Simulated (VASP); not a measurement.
# Cm2Si in VASP: further runs

The runs below take Cm2Si through single point, with PBEsol.

Everything below comes from runs of VASP 6.6.1. Logs are shortened: lines on timing, memory, paths and dates and some standing lists are left out, and cuts for length are marked.

### 1 The cell of the first run

Symmetry: Fm-3m, No. 225, cubic system. The conventional cell has a = 6.904 Å, b = 6.904 Å, c = 6.904 Å, α = 90.00°, β = 90.00°, γ = 90.00°. Cm (site symmetry -43m) has 4 Si at 2.99 Å and 6 Cm at 3.45 Å within 3.9 Å. Within 3.9 Å of Si (site symmetry m-3m) lie 8 Cm at 2.99 Å.

### 2 Single point, PBEsol, collinear spin

Input file INCAR:

```
SYSTEM = Cm2Si
  PREC = Accurate
  ENCUT = 520
  EDIFF = 1E-7
  ISMEAR = 0
  SIGMA = 0.05
  LREAL = .FALSE.
  LASPH = .TRUE.
  NELM = 150
  ALGO = Normal
  ISIF = 2
  LWAVE = .FALSE.
  LCHARG = .FALSE.
  ISPIN = 2
  MAGMOM = 7 7 0
  LORBIT = 11
  LMAXMIX = 6
  GGA = PS
  NBANDS = 31
```

Input file KPOINTS:

```
Automatic mesh
0
G
  8 8 8
  0 0 0
```

Input file POSCAR:

```
Cm2Si
1.0
    0.0000000000      3.4520117092      3.4520117092
    3.4520117092      0.0000000000      3.4520117092
    3.4520117092      3.4520117092      0.0000000000
Cm Si
2 1
Direct
    0.2500000000      0.2500000000      0.2500000000
    0.7500000000      0.7500000000      0.7500000000
    0.0000000000      0.0000000000      0.0000000000
```

Potentials or basis: VASP PAW PBE potentials, release 64 (Cm, Si).

The run is started by

```
$ cat potpaw_PBE.64/Cm/POTCAR potpaw_PBE.64/Si/POTCAR > POTCAR
$ mpirun -np 1 vasp_std > vasp.out
```

OUTCAR:

```text
SYSTEM = Cm2Si
   PREC = Accurate
   ENCUT = 520
   EDIFF = 1E-7
   ISMEAR = 0
   LREAL = .FALSE.
   LASPH = .TRUE.
   NELM = 150
   ISIF = 2
   ISPIN = 2
   LORBIT = 11
   GGA = PS

 ion  position               nearest neighbor table
   1  0.250  0.250  0.250-   3 2.99   3 2.99   3 2.99   3 2.99   2 3.45   2 3.45   2 3.45   2 3.45
                             2 3.45   2 3.45
   2  0.750  0.750  0.750-   3 2.99   3 2.99   3 2.99   3 2.99   1 3.45   1 3.45   1 3.45   1 3.45
                             1 3.45   1 3.45
   3  0.000  0.000  0.000-   2 2.99   2 2.99   2 2.99   1 2.99   1 2.99   1 2.99   2 2.99   1 2.99

  LATTYP: Found a face centered cubic cell.
 ALAT       =     6.9040234184

  Lattice vectors:

 A1 = (   0.0000000000,   3.4520117092,   3.4520117092)
 A2 = (   3.4520117092,   0.0000000000,   3.4520117092)
 A3 = (   3.4520117092,   3.4520117092,   0.0000000000)

Analysis of symmetry for initial positions (statically):
=====================================================================
 Subroutine PRICEL returns:
 Original cell was already a primitive cell.

 Routine SETGRP: Setting up the symmetry group for a
 face centered cubic supercell.

 Subroutine GETGRP returns: Found 48 space group operations
 (whereof 48 operations were pure point group operations)
 out of a pool of 48 trial point group operations.

The static configuration has the point symmetry O_h .

Analysis of symmetry for dynamics (positions and initial velocities):
=====================================================================
 Subroutine PRICEL returns:
 Original cell was already a primitive cell.

 Routine SETGRP: Setting up the symmetry group for a
 face centered cubic supercell.

 Subroutine GETGRP returns: Found 48 space group operations
 (whereof 48 operations were pure point group operations)
 out of a pool of 48 trial point group operations.

The dynamic configuration has the point symmetry O_h .

Analysis of structural, dynamic, and magnetic symmetry:
=====================================================================
 Subroutine PRICEL returns:
 Original cell was already a primitive cell.

 Routine SETGRP: Setting up the symmetry group for a
 face centered cubic supercell.

 Subroutine GETGRP returns: Found 48 space group operations
 (whereof 48 operations were pure point group operations)
 out of a pool of 48 trial point group operations.

The overall configuration has the point symmetry O_h .

 Subroutine INISYM returns: Found 48 space group operations
 (whereof 48 operations are pure point group operations),
 and found     1 'primitive' translations

----------------------------------------------------------------------------------------

                                     Primitive cell

  volume of cell :      82.2710

  direct lattice vectors                    reciprocal lattice vectors
     0.000000000  3.452011709  3.452011709    -0.144843078  0.144843078  0.144843078
     3.452011709  0.000000000  3.452011709     0.144843078 -0.144843078  0.144843078
     3.452011709  3.452011709  0.000000000     0.144843078  0.144843078 -0.144843078

  length of vectors
     4.881881777  4.881881777  4.881881777     0.250875570  0.250875570  0.250875570

  position of ions in fractional coordinates (direct lattice)
     0.250000000  0.250000000  0.250000000
     0.750000000  0.750000000  0.750000000
     0.000000000  0.000000000  0.000000000

  ion indices of the primitive-cell ions
   primitive index   ion index
                 1           1
                 2           2
                 3           3

----------------------------------------------------------------------------------------

 KPOINTS: Automatic mesh

Automatic generation of k-mesh.
 Grid dimensions read from file:
 generate k-points for:    8    8    8

 Generating k-lattice:

  Cartesian coordinates                     Fractional coordinates (reciprocal lattice)
    -0.018105385  0.018105385  0.018105385     0.125000000  0.000000000  0.000000000
     0.018105385 -0.018105385  0.018105385     0.000000000  0.125000000  0.000000000
     0.018105385  0.018105385 -0.018105385     0.000000000  0.000000000  0.125000000

  Length of vectors
     0.031359446  0.031359446  0.031359446

  Shift w.r.t. Gamma in fractional coordinates (k-lattice)
     0.000000000  0.000000000  0.000000000

 Subroutine IBZKPT returns following result:
 ===========================================

 Found     29 irreducible k-points:

 Following reciprocal coordinates:
            Coordinates               Weight
  0.000000  0.000000  0.000000      1.000000
  0.125000  0.000000  0.000000      8.000000
  0.250000  0.000000  0.000000      8.000000
  0.375000  0.000000  0.000000      8.000000
  0.500000  0.000000  0.000000      4.000000
  0.125000  0.125000  0.000000      6.000000
[... 16 lines left out ...]
  0.500000  0.250000  0.125000     48.000000
 -0.375000  0.250000  0.125000     24.000000
 [... further k-points ...]
   k-points           NKPTS =     29   k-points in BZ     NKDIM =     29   number of bands    NBANDS=     31
   number of dos      NEDOS =    301   number of ions     NIONS =      3
   total plane-waves  NPLWV =  46656
   dimension x,y,z NGX =    36 NGY =   36 NGZ =   36
   dimension x,y,z NGXF=    72 NGYF=   72 NGZF=   72
   ions per type =               2   1
   NGX,Y,Z   is equivalent  to a cutoff of  12.26, 12.26, 12.26 a.u.
   NGXF,Y,Z  is equivalent  to a cutoff of  24.52, 24.52, 24.52 a.u.
 SYSTEM =  Cm2Si
   PREC   = accura    normal or accurate (medium, high low for compatibility)
   ISTART =      0    job   : 0-new  1-cont  2-samecut
   ICHARG =      2    charge: 1-file 2-atom 10-const
   ISPIN  =      2    spin polarized calculation?
   LNONCOLLINEAR =      F non collinear calculations
   LSORBIT =      F    spin-orbit coupling
   LASPH  =      T    aspherical Exc in radial PAW
   ENCUT  =  520.0 eV  38.22 Ry    6.18 a.u.   9.08  9.08  9.08*2*pi/ulx,y,z
   NELM   =    150;   NELMIN=  2; NELMDL= -5     # of ELM steps
   EDIFF  = 0.1E-06   stopping-criterion for ELM
   LREAL  =      F    real-space projection
   EDIFFG = 0.1E-05   stopping-criterion for IOM
   NSW    =      0    number of steps for IOM
   IBRION =     -1    ionic relax: 0-MD 1-quasi-New 2-CG
   NFREE  =      0    steps in history (QN), initial steepest desc. (CG)
   ISIF   =      2    stress and relaxation
   ISYM   =      2    0-nonsym 1-usesym 2-fastsym
   POTIM  = 0.5000    time-step for ionic-motion
   TEBEG  =    0.0;   TEEND  =   0.0 temperature during run
   PSTRESS=    0.0 pullay stress
   NELECT =      40.0000    total number of electrons
   NUPDOWN=      -1.0000    fix difference up-down
   EMIN   =  10.00;   EMAX   =-10.00  energy-range for DOS
[... 5 lines left out ...]
     AMIX     =   0.40;   BMIX     =  1.00
     AMIX_MAG =   1.60;   BMIX_MAG =  1.00
  volume/ion in A,a.u.               =      27.42       185.06
  Fermi-wavevector in a.u.,A,eV,Ry     =   1.287298  2.432641 22.546721  1.657137
  Thomas-Fermi vector in A             =   2.419321
   LORBIT       =     11    0 simple, 1 ext, 2 COOP (PROOUT), +10 PAW based schemes
   GGA     = PS    functional components
   LHFCALC =     F    Hartree Fock is set to
   AEXX    =    0.0000 exact exchange contribution
   IVDW    =     0    specifies the selected vdW correction
   LEPSILON=     F    determine dielectric tensor
   LRPA    =     F    only Hartree local field effects (RPA)
 spin polarized calculation
 Gauss-broadening in eV      SIGMA  =   0.05
  energy-cutoff  :      520.00
  volume of cell :       82.27
 maximum number of plane-waves:      2252
   NGX = 19   NGY = 19   NGZ = 19

 number of electron      40.0000000 magnetization       7.0072594

 number of electron      40.0000002 magnetization      15.0150016

 Free energy of the ion-electron system (eV)
  ---------------------------------------------------
  ext. energy  EPLUGINS =         0.00000000
  ---------------------------------------------------
  free energy    TOTEN  =       -42.85531759 eV

  energy without entropy =      -42.85314551  energy(sigma->0) =      -42.85423155

 E-fermi :   8.3336     XC(G=0): -10.5948

 val. band max:        8.3302130586   @ k =   0.1250   0.1250   0.0000
 cond. band min:       8.3751457920   @ k =   0.5000   0.2500   0.1250
 fundamental gap:      0.0449327335
 Fermi energy:         8.3335523420

 spin component 1

 k-point     1 :       0.0000    0.0000    0.0000
  band No.  band energies     occupation
      1     -43.8291      1.00000
      2     -43.7473      1.00000
      3     -13.9275      1.00000
      4     -13.9275      1.00000
      5     -13.9275      1.00000
      6     -13.3195      1.00000
[... 23 lines left out ...]
     30      13.2588      0.00000
     31      13.2588      0.00000
[... 751 lines left out ...]
      1     -43.7878      1.00000
      2     -43.7878      1.00000
      3     -13.9944      1.00000
      4     -13.9679      1.00000
      5     -13.6595      1.00000
      6     -13.6583      1.00000
[... 23 lines left out ...]
     30       9.4637      0.00000
     31      10.7213      0.00000

 [... further k-points ...]

 spin component 2

 k-point     1 :       0.0000    0.0000    0.0000
  band No.  band energies     occupation
      1     -40.1361      1.00000
      2     -40.0384      1.00000
      3     -11.1930      1.00000
      4     -11.1930      1.00000
      5     -11.1930      1.00000
      6     -10.5126      1.00000
[... 23 lines left out ...]
     30      14.6164      0.00000
     31      14.6164      0.00000
[... 751 lines left out ...]
      1     -40.0867      1.00000
      2     -40.0867      1.00000
      3     -11.3113      1.00000
      4     -11.2618      1.00000
      5     -10.9047      1.00000
      6     -10.9025      1.00000
[... 23 lines left out ...]
     30      11.0473      0.00000
     31      12.2150      0.00000

 [... further k-points ...]

------------------------ aborting loop because EDIFF is reached ----------------------------------------

  FORCE on cell =-STRESS in cart. coord.  units (eV):
  Direction    XX          YY          ZZ          XY          YZ          ZX
  --------------------------------------------------------------------------------------
  -------------------------------------------------------------------------------------
  Total       -1.3530095     -1.3530095     -1.3530095     -0.0000000      0.0000000      0.0000000
  in kB      -26.3490322    -26.3490322    -26.3490322     -0.0000000      0.0000000      0.0000000
  external PRESSURE =     -26.3490322 kB  Pullay stress =       0.0000000 kB

 VOLUME and BASIS-vectors are now :
 -----------------------------------------------------------------------------
  energy-cutoff  :      520.00
  volume of cell :       82.27
      direct lattice vectors                 reciprocal lattice vectors
     0.000000000  3.452011709  3.452011709    -0.144843078  0.144843078  0.144843078
     3.452011709  0.000000000  3.452011709     0.144843078 -0.144843078  0.144843078
     3.452011709  3.452011709  0.000000000     0.144843078  0.144843078 -0.144843078

 POSITION                                       TOTAL-FORCE (eV/Angst)
 -----------------------------------------------------------------------------------
      1.72601      1.72601      1.72601         0.000000      0.000000      0.000000
      5.17802      5.17802      5.17802        -0.000000     -0.000000     -0.000000
      0.00000      0.00000      0.00000        -0.000000     -0.000000      0.000000
 -----------------------------------------------------------------------------------
    total drift:                                0.000000      0.000000      0.000000

  FREE ENERGIE OF THE ION-ELECTRON SYSTEM (eV)
  ---------------------------------------------------
  free  energy   TOTEN  =       -42.8553175939 eV

  energy  without entropy=      -42.8531455061  energy(sigma->0) =      -42.85423155

 total charge

# of ion       s       p       d       f       tot
--------------------------------------------------
    1        2.203   6.197   0.843   6.964  16.206
    2        2.203   6.197   0.843   6.964  16.206
    3        0.770   0.918   0.000   0.000   1.687
--------------------------------------------------
tot          5.175  13.311   1.686  13.927  34.100

 magnetization (x)

# of ion       s       p       d       f       tot
--------------------------------------------------
    1        0.039  -0.061   0.360   6.643   6.981
    2        0.039  -0.061   0.360   6.643   6.981
    3       -0.021  -0.047   0.000   0.000  -0.069
--------------------------------------------------
tot          0.058  -0.169   0.720  13.286  13.894
```

Run time: 2.4 min. Hardware: 1 thread of Intel Xeon 6975P-C (Granite Rapids), shared host; peak memory 0.33 GiB.

What came out:

| Quantity | Value |
| --- | --- |
| Free energy | -42.8553 eV |
| Pressure | -2.6 GPa |
| Net moment | 15.02 μB per cell |
| Site moments | Cm +6.98; Si -0.07 μB |
| Valence electrons inside the program's atomic spheres | Cm 16.21; Si 1.69 |

Levels at points of the mesh, in eV from the Fermi level:
Spin up:
```csv
k point,band 25,band 26,band 27,band 28,band 29,band 30,band 31
"(0.00, 0.00, 0.00)",-2.53,-2.53,-1.44,-1.44,0.86,4.93,4.93
"(0.50, 0.00, 0.00)",-1.49,-1.49,0.67,0.67,1.02,1.19,2.06
"(0.50, 0.50, 0.00)",-1.30,-1.12,-0.63,-0.63,-0.47,2.47,2.47
```
Spin down:
```tsv
k point	band 9	band 10	band 11	band 12	band 13	band 14	band 15	band 16	band 17	band 18
(0.00, 0.00, 0.00)	-8.34	-2.48	-2.48	-2.48	-0.39	0.04	0.04	0.85	0.85	0.85
(0.50, 0.00, 0.00)	-7.05	-2.66	-1.59	-1.59	0.32	0.43	0.43	0.43	0.82	0.82
(0.50, 0.50, 0.00)	-6.85	-3.75	-0.78	-0.78	-0.34	0.09	0.40	0.83	0.86	0.88
```

Caveat: the magnetic or orbital state may not be the lowest; the PAW data sets were made with another functional, which shifts forces and pressure a little; spin-orbit coupling is left out, which moves the levels of the heavy elements.

### 3 Single point, PBEsol, collinear spin

This run uses another cell than the first one, of 26.13 Å³/atom.

Input file INCAR:

```
  ALGO = Normal
  EDIFF = 1E-6
  ENCUT = 520
  GGA = PS
  ISIF = 2
  ISMEAR = 0
  ISPIN = 2
  LASPH = True
  LCHARG = True
  LELF = True
  LMAXMIX = 6
  LORBIT = 11
  LREAL = False
  LVHAR = True
  LWAVE = False
  MAGMOM = 7.51 7.51 0
  NBANDS = 31
  NELM = 150
  PREC = Accurate
  SIGMA = 0.05
```

Input file KPOINTS:

```
k-points
0
Gamma
  8 8 8
```

Input file POSCAR:

```
Cm2Si
1.0
    0.0000000000      3.4083688787      3.3742851899
    3.4083688787      0.0000000000      3.3742851899
    3.4083688787      3.4083688787      0.0000000000
Cm Si
2 1
Direct
    0.2500000000      0.2500000000      0.2500000000
    0.7500000000      0.7500000000      0.7500000000
    0.0000000000      0.0000000000      0.0000000000
```

Potentials or basis: VASP PAW PBE potentials, release 64 (Cm, Si).

The run is started by

```
$ cat potpaw_PBE.64/Cm/POTCAR potpaw_PBE.64/Si/POTCAR > POTCAR
$ mpirun -np 1 vasp_std > vasp.out
```

OUTCAR:

```text
EDIFF = 1E-6
   ENCUT = 520
   GGA = PS
   ISIF = 2
   ISMEAR = 0
   ISPIN = 2
   LASPH = True
   LORBIT = 11
   LREAL = False
   NELM = 150
   PREC = Accurate

 ion  position               nearest neighbor table
   1  0.250  0.250  0.250-   3 2.94   3 2.94   3 2.94   3 2.94   2 3.37   2 3.37   2 3.41   2 3.41
                             2 3.41   2 3.41
   2  0.750  0.750  0.750-   3 2.94   3 2.94   3 2.94   3 2.94   1 3.37   1 3.37   1 3.41   1 3.41
                             1 3.41   1 3.41
   3  0.000  0.000  0.000-   2 2.94   2 2.94   2 2.94   1 2.94   2 2.94   1 2.94   1 2.94   1 2.94

[... 1863 lines left out ...]
      direct lattice vectors                 reciprocal lattice vectors
     0.000000000  3.408368879  3.374285190    -0.146697737  0.146697737  0.148179532
     3.408368879  0.000000000  3.374285190     0.146697737 -0.146697737  0.148179532
     3.408368879  3.408368879  0.000000000     0.146697737  0.146697737 -0.148179532

 POSITION                                       TOTAL-FORCE (eV/Angst)
 -----------------------------------------------------------------------------------
      1.70418      1.70418      1.68714         0.000000      0.000000      0.000000
      5.11255      5.11255      5.06143        -0.000000     -0.000000      0.000000
      0.00000      0.00000      0.00000         0.000000     -0.000000     -0.000000
 -----------------------------------------------------------------------------------
    total drift:                                0.000000      0.000000      0.000000

  FREE ENERGIE OF THE ION-ELECTRON SYSTEM (eV)
  ---------------------------------------------------
  free  energy   TOTEN  =       -42.8812820869 eV

  energy  without entropy=      -42.8783536968  energy(sigma->0) =      -42.87981789

 total charge

# of ion       s       p       d       f       tot
--------------------------------------------------
    1        2.209   6.202   0.890   6.966  16.267
    2        2.209   6.202   0.890   6.966  16.267
    3        0.774   0.940   0.000   0.000   1.714
--------------------------------------------------
tot          5.191  13.345   1.780  13.932  34.247

 magnetization (x)

# of ion       s       p       d       f       tot
--------------------------------------------------
    1        0.040  -0.055   0.365   6.620   6.970
    2        0.040  -0.055   0.365   6.620   6.970
    3       -0.021  -0.044   0.000   0.000  -0.065
--------------------------------------------------
tot          0.060  -0.155   0.729  13.240  13.875
```

stdout:

```text
POSCAR found type information on POSCAR CmSi
 POSCAR found :  2 types and       3 ions
 scaLAPACK will be used
 -----------------------------------------------------------------------------
|                                                                             |
|                                                                             |
|     You enforced a specific xc type in the INCAR file but a different       |
|     I HOPE YOU KNOW WHAT YOU ARE DOING!                                     |
|                                                                             |
 -----------------------------------------------------------------------------

 LDA part: xc-table for (Slater+PW92), standard interpolation
 POSCAR, INCAR and KPOINTS ok, starting setup
 FFT: planning ... GRIDC
 FFT: planning ... GRID_SOFT
 FFT: planning ... GRID
 WAVECAR not read
 entering main loop
```

Wall time 3.4 min (1 thread of Intel Xeon 6975P-C (Granite Rapids), shared host); peak memory 0.41 GiB.

Results:

* Free energy: -42.8813 eV
* Pressure: -0.1 GPa
* Net moment: 14.96 μB per cell
* Site moments: Cm +6.97; Si -0.07 μB
* Valence electrons inside the program's atomic spheres: Cm 16.27; Si 1.71

Stress tensor (GPa, compression positive):
```
-0.29  0.00  0.00
 0.00 -0.29  0.00
 0.00  0.00  0.30
```

Caveat: the magnetic or orbital state may not be the lowest; the PAW data sets were made with another functional, which shifts forces and pressure a little; spin-orbit coupling is left out, which moves the levels of the heavy elements.
